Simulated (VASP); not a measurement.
# GaGe3 (Pm-3m) in VASP: settings compared

The runs below take GaGe3 through single point, with LDA, PBE.

Everything below comes from runs of VASP 6.6.1. Logs are shortened: lines on timing, memory, paths and dates and some standing lists are left out, and cuts for length are marked.

## (1) The cell of the first run

The structure is cubic, space group Pm-3m (No. 221). Conventional cell: a = 4.278 Å, b = 4.278 Å, c = 4.278 Å, α = 90.00°, β = 90.00°, γ = 90.00°. Ge (site symmetry 4/mmm) has 8 Ge at 3.03 Å and 4 Ga at 3.03 Å within 4.0 Å. Within 4.0 Å of Ga (site symmetry m-3m) lie 12 Ge at 3.03 Å.

## (2) Single point, LDA, non-collinear spin, zero start, spin-orbit coupling

File INCAR:

```
SYSTEM = GaGe3
  PREC = Accurate
  ENCUT = 520
  EDIFF = 1E-6
  ISMEAR = 1
  SIGMA = 0.05
  LREAL = .FALSE.
  LASPH = .TRUE.
  NELM = 150
  ALGO = Normal
  ISIF = 2
  LWAVE = .FALSE.
  LCHARG = .FALSE.
  MAGMOM = 0 0 0 0 0 0 0 0 0 0 0 0
  LORBIT = 11
  LSORBIT = .TRUE.
  GGA_COMPAT = .FALSE.
  LORBMOM = .TRUE.
  GGA = CA
  NBANDS = 69
```

File KPOINTS:

```
regular mesh
0
G
  5 5 5
  0 0 0
```

File POSCAR:

```
GaGe3
1.0
    4.2784660000      0.0000000000      0.0000000000
    0.0000000000      4.2784660000      0.0000000000
    0.0000000000      0.0000000000      4.2784660000
Ge Ga
3 1
Direct
    0.5000000000      0.5000000000      0.0000000000
    0.5000000000      0.0000000000      0.5000000000
    0.0000000000      0.5000000000      0.5000000000
    0.0000000000      0.0000000000      0.0000000000
```

Potentials or basis: VASP PAW LDA potentials, release 64 (Ge_d, Ga_d).

Started as:

```console
> cat potpaw_LDA.64/Ge_d/POTCAR potpaw_LDA.64/Ga_d/POTCAR > POTCAR
> mpirun -np 1 vasp_ncl > vasp.out
```

OUTCAR:

```text
SYSTEM = GaGe3
   PREC = Accurate
   ENCUT = 520
   EDIFF = 1E-6
   ISMEAR = 1
   LREAL = .FALSE.
   LASPH = .TRUE.
   NELM = 150
   ISIF = 2
   LORBIT = 11
   LSORBIT = .TRUE.
   GGA = CA

 ion  position               nearest neighbor table
   1  0.500  0.500  0.000-
   2  0.500  0.000  0.500-
   3  0.000  0.500  0.500-
   4  0.000  0.000  0.000-

  LATTYP: Found a simple cubic cell.
 ALAT       =     4.2784660000

  Lattice vectors:

 A1 = (   4.2784660000,   0.0000000000,   0.0000000000)
 A2 = (   0.0000000000,   4.2784660000,   0.0000000000)
 A3 = (   0.0000000000,   0.0000000000,   4.2784660000)

Analysis of symmetry for initial positions (statically):
=====================================================================
 Subroutine PRICEL returns:
 Original cell was already a primitive cell.

 Routine SETGRP: Setting up the symmetry group for a
 simple cubic supercell.

 Subroutine GETGRP returns: Found 48 space group operations
 (whereof 48 operations were pure point group operations)
 out of a pool of 48 trial point group operations.

The static configuration has the point symmetry O_h .

Analysis of symmetry for dynamics (positions and initial velocities):
=====================================================================
 Subroutine PRICEL returns:
 Original cell was already a primitive cell.

 Routine SETGRP: Setting up the symmetry group for a
 simple cubic supercell.

 Subroutine GETGRP returns: Found 48 space group operations
 (whereof 48 operations were pure point group operations)
 out of a pool of 48 trial point group operations.

The dynamic configuration has the point symmetry O_h .

Analysis of structural, dynamic, and magnetic symmetry:
=====================================================================
 Subroutine PRICEL returns:
 Original cell was already a primitive cell.

 Routine SETGRP: Setting up the symmetry group for a
 simple cubic supercell.

 Subroutine GETGRP returns: Found 48 space group operations
 (whereof 48 operations were pure point group operations)
 out of a pool of 48 trial point group operations.

The overall configuration has the point symmetry O_h .

 Subroutine INISYM returns: Found 48 space group operations
 (whereof 48 operations are pure point group operations),
 and found     1 'primitive' translations

----------------------------------------------------------------------------------------

                                     Primitive cell

  volume of cell :      78.3185

  direct lattice vectors                    reciprocal lattice vectors
     4.278466000  0.000000000  0.000000000     0.233728631  0.000000000  0.000000000
     0.000000000  4.278466000  0.000000000     0.000000000  0.233728631  0.000000000
     0.000000000  0.000000000  4.278466000     0.000000000  0.000000000  0.233728631

  length of vectors
     4.278466000  4.278466000  4.278466000     0.233728631  0.233728631  0.233728631

  position of ions in fractional coordinates (direct lattice)
     0.500000000  0.500000000  0.000000000
     0.500000000  0.000000000  0.500000000
     0.000000000  0.500000000  0.500000000
     0.000000000  0.000000000  0.000000000

  ion indices of the primitive-cell ions
   primitive index   ion index
                 1           1
                 2           2
                 3           3
                 4           4

----------------------------------------------------------------------------------------

 KPOINTS: regular mesh

Automatic generation of k-mesh.
 Grid dimensions read from file:
 generate k-points for:    5    5    5

 Generating k-lattice:

  Cartesian coordinates                     Fractional coordinates (reciprocal lattice)
     0.046745726  0.000000000  0.000000000     0.200000000  0.000000000  0.000000000
[... 87 lines left out ...]

 Free energy of the ion-electron system (eV)
  ---------------------------------------------------
  ext. energy  EPLUGINS =         0.00000000
  ---------------------------------------------------
  free energy    TOTEN  =       -18.14395434 eV

  energy without entropy =      -18.14394323  energy(sigma->0) =      -18.14395064

 E-fermi :   5.6749     XC(G=0): -11.3269

 val. band max:        5.5328210978   @ k =   0.4000   0.2000   0.0000
 cond. band min:       5.7097327257   @ k =   0.4000   0.4000   0.0000
 fundamental gap:      0.1769116279
 Fermi energy:         5.6748897649

 k-point     1 :       0.0000    0.0000    0.0000
  band No.  band energies     occupation
      1     -19.3392      1.00000
      2     -19.3392      1.00000
      3     -19.3392      1.00000
      4     -19.3392      1.00000
      5     -19.3299      1.00000
      6     -19.3299      1.00000
[... 689 lines left out ...]
     66      12.1622      0.00000
     67      12.4783      0.00000
 [bands above 67 left out]

------------------------ aborting loop because EDIFF is reached ----------------------------------------

  FORCE on cell =-STRESS in cart. coord.  units (eV):
  Direction    XX          YY          ZZ          XY          YZ          ZX
  --------------------------------------------------------------------------------------
  -------------------------------------------------------------------------------------
  Total       -2.7807376     -2.7807376     -2.7807376      0.0000000      0.0000000     -0.0000000
  in kB      -56.8861238    -56.8861238    -56.8861238      0.0000000      0.0000000     -0.0000000
  external PRESSURE =     -56.8861238 kB  Pullay stress =       0.0000000 kB

 VOLUME and BASIS-vectors are now :
 -----------------------------------------------------------------------------
  energy-cutoff  :      520.00
  volume of cell :       78.32
      direct lattice vectors                 reciprocal lattice vectors
     4.278466000  0.000000000  0.000000000     0.233728631  0.000000000  0.000000000
     0.000000000  4.278466000  0.000000000     0.000000000  0.233728631  0.000000000
     0.000000000  0.000000000  4.278466000     0.000000000  0.000000000  0.233728631

 POSITION                                       TOTAL-FORCE (eV/Angst)
 -----------------------------------------------------------------------------------
      2.13923      2.13923      0.00000         0.000000      0.000000      0.000000
      2.13923      0.00000      2.13923         0.000000      0.000000      0.000000
      0.00000      2.13923      2.13923         0.000000      0.000000      0.000000
      0.00000      0.00000      0.00000         0.000000      0.000000      0.000000
 -----------------------------------------------------------------------------------
    total drift:                                0.000000     -0.000000     -0.000000

  FREE ENERGIE OF THE ION-ELECTRON SYSTEM (eV)
  ---------------------------------------------------
  free  energy   TOTEN  =       -18.1439543422 eV

  energy  without entropy=      -18.1439432250  energy(sigma->0) =      -18.14395064

 orbital moment (x)

 # of ion     p       d       tot
 ----------------------------------------
  1         0.000   0.000   0.000
  2         0.000  -0.000   0.000
  3         0.000   0.000   0.000
  4        -0.000   0.000   0.000
 ----------------------------------------
            0.000   0.000   0.000

 orbital moment (y)

 # of ion     p       d       tot
 ----------------------------------------
  1        -0.000   0.000  -0.000
  2        -0.000   0.000   0.000
  3        -0.000   0.000   0.000
  4         0.000  -0.000  -0.000
 ----------------------------------------
           -0.000   0.000  -0.000

 orbital moment (z)

 # of ion     p       d       tot
 ----------------------------------------
  1         0.000   0.000   0.000
  2         0.000   0.000   0.000
  3         0.000   0.000   0.000
  4         0.000   0.000   0.000
 ----------------------------------------
            0.000   0.000   0.000

 Spin-Orbit-Coupling matrix elements

 Ion:    1  E_soc:     -0.0184085
 l=   1
     0.0000000    -0.0021336    -0.0021184
    -0.0021336     0.0000000    -0.0021336
    -0.0021184    -0.0021336     0.0000000
 l=   2
     0.0000000    -0.0001884     0.0000000    -0.0001884    -0.0007522
    -0.0001884     0.0000000    -0.0005628    -0.0001878    -0.0001882
     0.0000000    -0.0005628     0.0000000    -0.0005628     0.0000000
    -0.0001884    -0.0001878    -0.0005628     0.0000000    -0.0001882
    -0.0007522    -0.0001882     0.0000000    -0.0001882     0.0000000
 l=   3
     0.0000000     0.0000000     0.0000000     0.0000000     0.0000000     0.0000000     0.0000000
     0.0000000     0.0000000     0.0000000     0.0000000     0.0000000     0.0000000     0.0000000
     0.0000000     0.0000000     0.0000000     0.0000000     0.0000000     0.0000000     0.0000000
     0.0000000     0.0000000     0.0000000     0.0000000     0.0000000     0.0000000     0.0000000
[... 49 lines left out ...]
 l=   2
     0.0000000    -0.0001684     0.0000000    -0.0001684    -0.0006735
    -0.0001684     0.0000000    -0.0005051    -0.0001684    -0.0001684
     0.0000000    -0.0005051     0.0000000    -0.0005051     0.0000000
    -0.0001684    -0.0001684    -0.0005051     0.0000000    -0.0001684
    -0.0006735    -0.0001684     0.0000000    -0.0001684     0.0000000
 l=   3
     0.0000000     0.0000000     0.0000000     0.0000000     0.0000000     0.0000000     0.0000000
     0.0000000     0.0000000     0.0000000     0.0000000     0.0000000     0.0000000     0.0000000
     0.0000000     0.0000000     0.0000000     0.0000000     0.0000000     0.0000000     0.0000000
     0.0000000     0.0000000     0.0000000     0.0000000     0.0000000     0.0000000     0.0000000
     0.0000000     0.0000000     0.0000000     0.0000000     0.0000000     0.0000000     0.0000000
     0.0000000     0.0000000     0.0000000     0.0000000     0.0000000     0.0000000     0.0000000
     0.0000000     0.0000000     0.0000000     0.0000000     0.0000000     0.0000000     0.0000000

 total charge

# of ion       s       p       d       tot
------------------------------------------
    1        1.284   0.877  10.011  12.173
    2        1.284   0.877  10.011  12.173
    3        1.284   0.877  10.011  12.173
    4        1.070   0.512   9.956  11.538
--------------------------------------------------
tot          4.923   3.144  39.989  48.056

 magnetization (x)

# of ion       s       p       d       tot
------------------------------------------
    1        0.000  -0.000   0.000  -0.000
    2       -0.000   0.000   0.000   0.000
    3        0.000   0.000   0.000   0.000
    4        0.000   0.000  -0.000   0.000
--------------------------------------------------
tot          0.000   0.000   0.000   0.000

 magnetization (y)

# of ion       s       p       d       tot
------------------------------------------
    1       -0.000  -0.000   0.000  -0.000
    2        0.000   0.000   0.000   0.000
    3        0.000   0.000   0.000   0.000
    4        0.000  -0.000  -0.000  -0.000
--------------------------------------------------
tot          0.000   0.000   0.000   0.000

 magnetization (z)

# of ion       s       p       d       tot
------------------------------------------
    1        0.000   0.000   0.000   0.000
    2        0.000   0.000   0.000   0.000
    3       -0.000   0.000   0.000   0.000
    4        0.000   0.000  -0.000   0.000
--------------------------------------------------
tot          0.000   0.000   0.000   0.000
```

It took 79 s on 1 thread of Intel Xeon 8481C, shared host; peak memory 0.29 GiB.

What came out:

* Free energy: -18.1440 eV
* Pressure: -5.7 GPa
* Net moment: 0.00 μB per cell
* Valence electrons inside the program's atomic spheres: Ge 12.17; Ga 11.54

Moments on the atoms (μB; x, y, z):
```
Ge  0.00 0.00 0.00
Ge  0.00 0.00 0.00
Ge  0.00 0.00 0.00
Ga  0.00 0.00 0.00
```

Caveat: the cell stands under tension.

## (3) Single point, PBE, non-collinear spin, zero start, spin-orbit coupling

File INCAR:

```
PREC = Accurate ; ENCUT = 520
EDIFF = 1E-6 ; ISMEAR = -1
SIGMA = 0.05 ; LREAL = False
LASPH = True ; NELM = 150
ALGO = Normal ; ISIF = 2
LWAVE = False ; LCHARG = True
MAGMOM = 0 0 0 0 0 0 0 0 0 0 0 0 ; LORBIT = 11
LSORBIT = True ; GGA_COMPAT = False
LORBMOM = True ; GGA = PE
LVHAR = True ; NBANDS = 69
```

File KPOINTS:

```
Automatic mesh
0
Gamma
  6 6 6
```

POSCAR is that of step 2.

Potentials or basis: VASP PAW PBE potentials, release 64 (Ge_d, Ga_d).

Started as:

```console
> cat potpaw_PBE.64/Ge_d/POTCAR potpaw_PBE.64/Ga_d/POTCAR > POTCAR
> mpirun -np 1 vasp_ncl > vasp.out
```

OUTCAR:

```text
PREC = Accurate
   ENCUT = 520
   EDIFF = 1E-6
   ISMEAR = -1
   LREAL = False
   LASPH = True
   NELM = 150
   ISIF = 2
   LORBIT = 11
   LSORBIT = True
   GGA = PE

 ion  position               nearest neighbor table
   1  0.500  0.500  0.000-
   2  0.500  0.000  0.500-
   3  0.000  0.500  0.500-
   4  0.000  0.000  0.000-

  LATTYP: Found a simple cubic cell.
 ALAT       =     4.2784660000

  Lattice vectors:

 A1 = (   4.2784660000,   0.0000000000,   0.0000000000)
 A2 = (   0.0000000000,   4.2784660000,   0.0000000000)
 A3 = (   0.0000000000,   0.0000000000,   4.2784660000)

Analysis of symmetry for initial positions (statically):
=====================================================================
 Subroutine PRICEL returns:
 Original cell was already a primitive cell.

 Routine SETGRP: Setting up the symmetry group for a
 simple cubic supercell.

 Subroutine GETGRP returns: Found 48 space group operations
 (whereof 48 operations were pure point group operations)
 out of a pool of 48 trial point group operations.

The static configuration has the point symmetry O_h .

Analysis of symmetry for dynamics (positions and initial velocities):
=====================================================================
 Subroutine PRICEL returns:
 Original cell was already a primitive cell.

 Routine SETGRP: Setting up the symmetry group for a
 simple cubic supercell.

 Subroutine GETGRP returns: Found 48 space group operations
 (whereof 48 operations were pure point group operations)
 out of a pool of 48 trial point group operations.

The dynamic configuration has the point symmetry O_h .

Analysis of structural, dynamic, and magnetic symmetry:
=====================================================================
 Subroutine PRICEL returns:
 Original cell was already a primitive cell.
[... 1610 lines left out ...]
 ----------------------------------------
           -0.000  -0.000  -0.000

 orbital moment (y)

 # of ion     p       d       tot
 ----------------------------------------
  1         0.000  -0.000  -0.000
  2         0.000  -0.000  -0.000
  3        -0.000  -0.000  -0.000
  4         0.000   0.000   0.000
 ----------------------------------------
           -0.000  -0.000  -0.000

 orbital moment (z)

 # of ion     p       d       tot
 ----------------------------------------
  1         0.000   0.000   0.000
  2         0.000   0.000   0.000
  3         0.000   0.000   0.000
  4         0.000   0.000   0.000
 ----------------------------------------
            0.000   0.000   0.000

 Spin-Orbit-Coupling matrix elements

 Ion:    1  E_soc:     -0.0177556
 l=   1
     0.0000000    -0.0020385    -0.0020174
    -0.0020385     0.0000000    -0.0020385
    -0.0020174    -0.0020385     0.0000000
 l=   2
     0.0000000    -0.0001858     0.0000000    -0.0001858    -0.0007426
    -0.0001858     0.0000000    -0.0005562    -0.0001864    -0.0001852
     0.0000000    -0.0005562     0.0000000    -0.0005562     0.0000000
    -0.0001858    -0.0001864    -0.0005562     0.0000000    -0.0001852
    -0.0007426    -0.0001852     0.0000000    -0.0001852     0.0000000
 l=   3
     0.0000000     0.0000000     0.0000000     0.0000000     0.0000000     0.0000000     0.0000000
     0.0000000     0.0000000     0.0000000     0.0000000     0.0000000     0.0000000     0.0000000
     0.0000000     0.0000000     0.0000000     0.0000000     0.0000000     0.0000000     0.0000000
     0.0000000     0.0000000     0.0000000     0.0000000     0.0000000     0.0000000     0.0000000
[... 49 lines left out ...]
 l=   2
     0.0000000    -0.0001655     0.0000000    -0.0001655    -0.0006568
    -0.0001655     0.0000000    -0.0004926    -0.0001655    -0.0001642
     0.0000000    -0.0004926     0.0000000    -0.0004926     0.0000000
    -0.0001655    -0.0001655    -0.0004926     0.0000000    -0.0001642
    -0.0006568    -0.0001642     0.0000000    -0.0001642     0.0000000
 l=   3
     0.0000000     0.0000000     0.0000000     0.0000000     0.0000000     0.0000000     0.0000000
     0.0000000     0.0000000     0.0000000     0.0000000     0.0000000     0.0000000     0.0000000
     0.0000000     0.0000000     0.0000000     0.0000000     0.0000000     0.0000000     0.0000000
     0.0000000     0.0000000     0.0000000     0.0000000     0.0000000     0.0000000     0.0000000
     0.0000000     0.0000000     0.0000000     0.0000000     0.0000000     0.0000000     0.0000000
     0.0000000     0.0000000     0.0000000     0.0000000     0.0000000     0.0000000     0.0000000
     0.0000000     0.0000000     0.0000000     0.0000000     0.0000000     0.0000000     0.0000000

 total charge

# of ion       s       p       d       tot
------------------------------------------
    1        1.281   0.866  10.012  12.159
    2        1.281   0.866  10.012  12.159
    3        1.281   0.866  10.012  12.159
    4        1.045   0.503   9.959  11.506
--------------------------------------------------
tot          4.889   3.101  39.994  47.983

 magnetization (x)

# of ion       s       p       d       tot
------------------------------------------
    1       -0.000  -0.000   0.000  -0.000
    2        0.000  -0.000  -0.000  -0.000
    3        0.000  -0.000   0.000  -0.000
    4       -0.000  -0.000  -0.000  -0.000
--------------------------------------------------
tot          0.000  -0.000   0.000  -0.000

 magnetization (y)

# of ion       s       p       d       tot
------------------------------------------
    1       -0.000  -0.000  -0.000  -0.000
    2        0.000   0.000   0.000   0.000
    3       -0.000  -0.000  -0.000  -0.000
    4        0.000  -0.000   0.000  -0.000
--------------------------------------------------
tot         -0.000  -0.000  -0.000  -0.000

 magnetization (z)

# of ion       s       p       d       tot
------------------------------------------
    1        0.000   0.000   0.000   0.000
    2       -0.000  -0.000   0.000  -0.000
    3        0.000  -0.000   0.000  -0.000
    4        0.000  -0.000  -0.000  -0.000
--------------------------------------------------
tot         -0.000  -0.000   0.000  -0.000
```

OSZICAR:

```text
N       E                     dE             d eps       ncg     rms          rms(c)
DAV:   1     0.609926881816E+03    0.60993E+03   -0.24265E+04  3287   0.428E+03
DAV:   2     0.121344742452E+03   -0.48858E+03   -0.46975E+03  2760   0.104E+03
DAV:   3    -0.330326549441E+01   -0.12465E+03   -0.12009E+03  2914   0.269E+02
DAV:   4    -0.150268542351E+02   -0.11724E+02   -0.11380E+02  3216   0.896E+01
DAV:   5    -0.154878089554E+02   -0.46095E+00   -0.45362E+00  3117   0.193E+01    0.206E+00
DAV:   6    -0.154607804254E+02    0.27029E-01   -0.26293E-01  3450   0.461E+00    0.995E-01
DAV:   7    -0.154476775936E+02    0.13103E-01   -0.24510E-02  3667   0.137E+00    0.254E-01
DAV:   8    -0.154468561919E+02    0.82140E-03   -0.33497E-03  3102   0.510E-01    0.113E-01
DAV:   9    -0.154468380601E+02    0.18132E-04   -0.22107E-04  3853   0.138E-01    0.416E-02
DAV:  10    -0.154468509235E+02   -0.12863E-04   -0.33404E-05  3761   0.802E-02    0.139E-02
DAV:  11    -0.154468554543E+02   -0.45308E-05   -0.35040E-06  2895   0.169E-02    0.253E-03
DAV:  12    -0.154468548814E+02    0.57291E-06   -0.12614E-06  2067   0.161E-02
   1 F= -.15446855E+02 E0= -.15435523E+02  d E =-.226647E-01  mag=     0.0000     0.0000     0.0000
```

It took 2.8 min on 1 thread of Intel Xeon 8481C, shared host; peak memory 0.4 GiB.

What came out:

* Free energy: -15.4469 eV
* Pressure: 0.0 GPa
* Net moment: 0.00 μB per cell
* Valence electrons inside the program's atomic spheres: Ge 12.16; Ga 11.51

Moments on the atoms (μB; x, y, z):
```
Ge  0.00 0.00 0.00
Ge  0.00 0.00 0.00
Ge  0.00 0.00 0.00
Ga  0.00 0.00 0.00
```
